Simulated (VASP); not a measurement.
# LiTi36O72 (a cell with a defect) in VASP: single point with HSE06

Aim: the single point of LiTi36O72 (a cell with a defect) with HSE06.

Program: VASP 6.6.1. These are calculated values, not measurements. Logs are shortened: lines on timing, memory, paths and dates and some standing lists are left out, and cuts for length are marked.

## Step 1: The cell of the first run

The cell holds a defect, 109 atoms: a = 11.396 Å, b = 11.396 Å, c = 11.091 Å, α = 110.03°, β = 110.03°, γ = 90.00°.

## Step 2: Single point, HSE06

Input file POSCAR:

```
LiTi36O72
1.0
    0.0000000000    -11.3955101200      0.0000000000
   11.3955101200      0.0000000000      0.0000000000
   -3.7985033700      3.7985033700      9.7031425200
Ti O Li
36 72 1
Direct
    0.0005769500     -0.0006838200      0.0007768700
    0.2505945300      0.0836053700      0.2479495400
   -0.0046724200     -0.0051896400      0.4992908700
    0.2492422900      0.0823164500      0.7505255100
    0.0003545700      0.3326126100     -0.0006918500
    0.2485906200      0.4168570600      0.2470096900
[... 101 lines left out ...]
    0.9312392600      0.9312184800      0.7942446500
    0.1661207700      0.1665530700      0.4990617300
```

Input file INCAR.step1:

```
  ALGO = Normal
  EDIFF = 1E-5
  ENCUT = 520
  GGA = PE
  ISIF = 2
  ISMEAR = -1
  LASPH = True
  LREAL = Auto
  LWAVE = True
  NBANDS = 494
  NCORE = 2
  NELECT = 866.0
  NELM = 60
  PREC = Accurate
  SIGMA = 0.01
```

Input file INCAR.step2:

```
  ALGO = Normal
  EDIFF = 1E-6
  ENCUT = 520
  GGA = PE
  HFSCREEN = 0.2079
  ISIF = 2
  ISMEAR = -1
  ISTART = 1
  LASPH = True
  LCHARG = True
  LELF = True
  LHFCALC = True
  LREAL = Auto
  LVHAR = True
  LWAVE = False
  NBANDS = 494
  NELECT = 866.0
  NELM = 60
  PREC = Accurate
  PRECFOCK = Fast
  SIGMA = 0.01
```

Input file KPOINTS:

```
k-points
0
Gamma
  1 1 1
```

Potentials or basis: VASP PAW PBE potentials, release 64 (Ti_sv, O, Li_sv).

Run with:

```sh
$ cat potpaw_PBE.64/Ti_sv/POTCAR potpaw_PBE.64/O/POTCAR potpaw_PBE.64/Li_sv/POTCAR > POTCAR
$ cp INCAR.step1 INCAR
$ mpirun -np 8 vasp_gam > vasp.out
$ cp INCAR.step2 INCAR
$ mpirun -np 8 vasp_gam > vasp.out
```

OUTCAR:

```text
EDIFF = 1E-6
   ENCUT = 520
   GGA = PE
   HFSCREEN = 0.2079
   ISIF = 2
   ISMEAR = -1
   ISTART = 1
   LASPH = True
   LHFCALC = True
   LREAL = Auto
   NELECT = 866.0
   NELM = 60
   PREC = Accurate
   PRECFOCK = Fast

 ion  position               nearest neighbor table
   1  0.001  0.999  0.001- 105 1.93  39 1.94  87 1.95  89 1.96 108 2.00  38 2.03
   2  0.251  0.084  0.248-  62 1.94  40 1.94  38 1.95  56 1.96  39 1.99  37 2.03
   3  0.995  0.995  0.499- 101 1.89  91 1.90  43 1.99 104 2.00  85 2.00  42 2.01 109 2.76
   4  0.249  0.082  0.751-  60 1.94  42 1.94  44 1.95  66 1.96  41 1.99  43 2.03
   5  0.000  0.333  0.999-  47 1.93  89 1.93  97 1.95  95 1.95  46 2.01  92 2.01
   6  0.249  0.417  0.247-  46 1.93  48 1.94  70 1.95  40 1.96  47 1.99  45 2.03
   7  0.995  0.338  0.499-  93 1.90  99 1.90  51 1.99  85 1.99  50 2.01  88 2.01 109 2.76
   8  0.249  0.420  0.750-  52 1.92  50 1.94  44 1.96  74 1.96  49 1.98  51 2.03
   9  0.000  0.667  0.999-  55 1.94 105 1.94  97 1.95 103 1.95 100 2.00  54 2.02
  10  0.248  0.750  0.247-  54 1.93  56 1.94  48 1.95  78 1.95  55 1.99  53 2.03
  11  0.000  0.666  0.500-  93 1.93  59 1.94 101 1.94 107 1.95  58 2.00  96 2.01
  12  0.249  0.750  0.748-  58 1.94  60 1.94  52 1.94  82 1.95  59 2.00  57 2.03
  13  0.334  0.999  0.999-  63 1.93  57 1.93  41 1.97  39 1.97  60 2.01  62 2.01
[... 93 lines left out ...]
 107  0.847  0.681  0.542-  35 1.94  11 1.95  36 2.01
 108  0.931  0.931  0.794-  36 1.93  28 1.95   1 2.00
 109  0.166  0.167  0.499-  43 1.88  37 1.88  85 1.88  51 1.88   7 2.76   3 2.76

  LATTYP: Found a base centered monoclinic cell.
 ALAT       =    16.1156849619
 B/A-ratio  =     1.0000000000
 C/A-ratio  =     0.6882057812
 COS(beta)  =    -0.4843512539

  Lattice vectors:

 A1 = (   0.0000000000, -11.3955101200,   0.0000000000)
 A2 = (  11.3955101200,   0.0000000000,   0.0000000000)
 A3 = (  -3.7985033700,   3.7985033700,   9.7031425200)

Analysis of symmetry for initial positions (statically):
=====================================================================
 Subroutine PRICEL returns:
 Original cell was already a primitive cell.

 Routine SETGRP: Setting up the symmetry group for a
 base centered monoclinic supercell.

 Subroutine GETGRP returns: Found  1 space group operations
 (whereof  1 operations were pure point group operations)
 out of a pool of  4 trial point group operations.

The static configuration has the point symmetry C_1 .

Analysis of symmetry for dynamics (positions and initial velocities):
=====================================================================
 Subroutine PRICEL returns:
 Original cell was already a primitive cell.
[... 301 lines left out ...]
   EFERMI_NEDOS =   21; number of points for ismear=-14 and -15
   IALGO  =     38    algorithm
   IMIX   =      1    mixing-type and parameters
     AMIX     =   0.40;   BMIX     =  1.00
     AMIX_MAG =   1.60;   BMIX_MAG =  1.00
  volume/ion in A,a.u.               =      11.56        78.01
  Fermi-wavevector in a.u.,A,eV,Ry     =   1.444733  2.730149 28.398792  2.087252
  Thomas-Fermi vector in A             =   2.562994
   LORBIT       =      0    0 simple, 1 ext, 2 COOP (PROOUT), +10 PAW based schemes
   GGA     = PE    functional components
   LHFCALC =     T    Hartree Fock is set to
   PRECFOCK=fast      Normal, Fast or Accurate (Low or Medium for compatibility)
   ENCUT4O =  -1.0   cutoff for four orbital integrals eV
   NKREDX  =     1    reduce k-point grid by
   NKREDY  =     1    reduce k-point grid by
   NKREDZ  =     1    reduce k-point grid by
   AEXX    =    0.2500 exact exchange contribution
   HFSCREEN=    0.2079 screening length (either q_TF or 0.3 A-1)
   HFSCREENC=   0.2079 screening length for correlation (either q_TF or 0.3 A-1)
   ENCUTFOCK=  -1.0 apply spherical cutoff to Coloumb kernel
   IVDW    =     0    specifies the selected vdW correction
   LEPSILON=     F    determine dielectric tensor
   LRPA    =     F    only Hartree local field effects (RPA)
 non-spin polarized calculation
  energy-cutoff  :      520.00
  volume of cell :     1260.03
 maximum number of plane-waves:     16944
 NGX is ok and might be reduce to    90

 number of electron     865.9999860 magnetization

 Free energy of the ion-electron system (eV)
  ---------------------------------------------------
  ext. energy  EPLUGINS =         0.00000000
  ---------------------------------------------------
  free energy    TOTEN  =     -1205.06632893 eV

  energy without entropy =    -1205.06632893  energy(sigma->0) =    -1205.06632893

 E-fermi :   2.5138     XC(G=0):  -8.7330

 val. band max:        2.1138682358   @ k =   0.0000   0.0000   0.0000
 cond. band min:       5.8154439783   @ k =   0.0000   0.0000   0.0000
 fundamental gap:      3.7015757425
 Fermi energy:         2.5138193088

 k-point     1 :       0.0000    0.0000    0.0000
  band No.  band energies     occupation
      1     -58.5859      2.00000
      2     -58.5789      2.00000
      3     -58.5782      2.00000
      4     -58.5729      2.00000
      5     -58.5722      2.00000
      6     -58.5714      2.00000
[... 437 lines left out ...]
    444       6.8081      0.00000
    445       6.8083      0.00000
 [bands above 445 left out]

------------------------ aborting loop because EDIFF is reached ----------------------------------------

  FORCE on cell =-STRESS in cart. coord.  units (eV):
  Direction    XX          YY          ZZ          XY          YZ          ZX
  --------------------------------------------------------------------------------------
  -------------------------------------------------------------------------------------
  Total      -59.2040548    -59.1535620    -64.2138771     -0.1418403      0.5155569     -0.5248975
  in kB      -75.2804283    -75.2162246    -81.6506266     -0.1803559      0.6555521     -0.6674291
  external PRESSURE =     -77.3824265 kB  Pullay stress =       0.0000000 kB

 VOLUME and BASIS-vectors are now :
 -----------------------------------------------------------------------------
  energy-cutoff  :      520.00
  volume of cell :     1260.03
      direct lattice vectors                 reciprocal lattice vectors
     0.000000000-11.395510120  0.000000000     0.000000000 -0.087753860  0.034353132
    11.395510120  0.000000000  0.000000000     0.087753860  0.000000000  0.034353132
    -3.798503370  3.798503370  9.703142520     0.000000000  0.000000000  0.103059395

 POSITION                                       TOTAL-FORCE (eV/Angst)
 -----------------------------------------------------------------------------------
     11.38477     -0.00362      0.00754        -0.007367      0.006391     -0.034166
      0.01089     -1.91382      2.40589        -0.007822     -0.006318     -0.059315
      9.43981     -9.44571      4.84469        -0.039620      0.045199     -0.009812
     -1.91284      0.01063      7.28246        -0.017108     -0.003125      0.064896
     -0.00559      3.79183      9.69643         0.003615      0.005444     -0.004162
      3.81203     -1.89455      2.39677         0.016712     -0.016179     -0.027712
[... 101 lines left out ...]
      7.59477     -7.59501      7.70667         0.000556      0.003198      0.231774
      0.00227      0.00266      4.84247         0.000948     -0.009810      0.004671
 -----------------------------------------------------------------------------------
    total drift:                                0.048543      0.023805     -0.032919

  FREE ENERGIE OF THE ION-ELECTRON SYSTEM (eV)
  ---------------------------------------------------
  free  energy   TOTEN  =     -1205.0663289254 eV

  energy  without entropy=    -1205.0663289254  energy(sigma->0) =    -1205.06632893
```

It took 45 min on 8 MPI ranks of AMD EPYC 7R13 (Zen 3), shared host; peak memory 0.9 GiB.

What came out:

```yaml
Free_energy: -1205.0663 eV
Largest_force: 0.262 eV/Å
```

Forces on the atoms (eV/Å):
```
Ti  -0.007  0.006 -0.034
Ti  -0.008 -0.006 -0.059
Ti  -0.040  0.045 -0.010
Ti  -0.017 -0.003  0.065
Ti   0.004  0.005 -0.004
Ti   0.017 -0.016 -0.028
Ti   0.040  0.039 -0.007
Ti   0.014 -0.004  0.061
Ti   0.015  0.007 -0.003
Ti  -0.016 -0.015 -0.035
Ti   0.011  0.004  0.006
Ti  -0.001 -0.008 -0.006
Ti  -0.015 -0.018  0.003
Ti  -0.008 -0.012 -0.001
Ti  -0.046 -0.042 -0.008
Ti  -0.009 -0.020  0.040
Ti   0.002 -0.014  0.044
Ti   0.005  0.003 -0.004
Ti   0.043 -0.036  0.000
Ti   0.002 -0.016  0.042
Ti   0.029 -0.011  0.022
Ti  -0.007 -0.016 -0.007
Ti   0.008  0.010  0.008
Ti  -0.007 -0.019  0.004
Ti  -0.008  0.034 -0.013
Ti  -0.004  0.013 -0.060
Ti   0.006  0.005 -0.005
Ti  -0.017  0.014  0.038
Ti   0.002  0.022  0.001
Ti   0.015  0.007 -0.029
Ti  -0.002  0.009 -0.002
Ti   0.005  0.013  0.040
Ti   0.014  0.015 -0.002
Ti  -0.018  0.005 -0.038
Ti   0.008  0.008  0.000
Ti   0.006  0.016 -0.008
O    0.005  0.031 -0.189
O    0.009 -0.004 -0.197
O   -0.014  0.015  0.256
O   -0.006  0.016  0.237
O    0.015 -0.014 -0.261
O    0.017 -0.009 -0.239
O    0.027  0.006  0.192
O   -0.004  0.010  0.199
O   -0.047 -0.038 -0.189
O    0.013 -0.005 -0.240
O   -0.010  0.019  0.241
O   -0.010  0.021  0.221
O   -0.003 -0.011 -0.258
O   -0.015 -0.006 -0.238
O   -0.028  0.005  0.193
O   -0.027  0.010  0.212
O    0.051 -0.036 -0.190
O   -0.002 -0.005 -0.235
O    0.003  0.014  0.247
O   -0.008  0.014  0.239
O    0.010 -0.015 -0.219
O    0.001 -0.013 -0.245
O   -0.002  0.008  0.240
O    0.016  0.013  0.222
O    0.007 -0.002 -0.241
O    0.012  0.019 -0.219
O   -0.015  0.010  0.216
O   -0.008  0.001  0.243
O    0.012  0.000 -0.247
O    0.017 -0.006 -0.240
O   -0.034  0.053  0.186
O   -0.006  0.000  0.233
O   -0.006 -0.001 -0.228
O    0.001  0.005 -0.230
O   -0.003  0.007  0.216
O   -0.007  0.000  0.230
O    0.000 -0.001 -0.248
O   -0.014 -0.009 -0.239
O    0.030  0.054  0.186
O   -0.010  0.010  0.231
O    0.016 -0.005 -0.227
O    0.009  0.002 -0.240
O   -0.002  0.009  0.223
O   -0.005  0.000  0.244
O    0.008 -0.001 -0.225
O    0.000 -0.003 -0.247
O   -0.005  0.019  0.227
O   -0.002  0.008  0.241
O    0.006 -0.028 -0.192
O    0.011 -0.027 -0.207
O   -0.011 -0.005  0.259
O   -0.003 -0.015  0.237
O    0.016 -0.011 -0.242
O    0.022 -0.009 -0.221
O   -0.035 -0.047  0.186
O   -0.004  0.014  0.242
O   -0.050  0.032 -0.188
O    0.005 -0.013 -0.237
O   -0.012  0.000  0.255
O   -0.008 -0.015  0.222
O    0.000 -0.012 -0.251
O   -0.016 -0.010 -0.223
O    0.030 -0.051  0.185
O   -0.011  0.006  0.238
O    0.055  0.031 -0.188
O    0.008 -0.014 -0.230
O    0.001 -0.002  0.251
O   -0.008 -0.016  0.240
O    0.004 -0.008 -0.221
O    0.002 -0.008 -0.230
O   -0.004 -0.006  0.227
O    0.001  0.003  0.232
Li   0.001 -0.010  0.005
```

Levels at points of the mesh, in eV from the Fermi level:
```tsv
k point	band 431	band 432	band 433	band 434	band 435	band 436
(0.00, 0.00, 0.00)	-0.44	-0.41	-0.40	3.30	3.66	3.67
```

Caveat: the k points lie up to 0.65 Å⁻¹ apart; the cell carries a net charge on a neutralising background, which shifts energy and pressure; the cell is charged against a uniform background, so pressure and absolute levels hang on convention; the cutoff is under 1.25 times the usual one of these potentials, so pressure, stress and relaxed cells hold a basis-set (Pulay) error; the PAW data sets were made with another functional, which shifts forces and pressure a little.
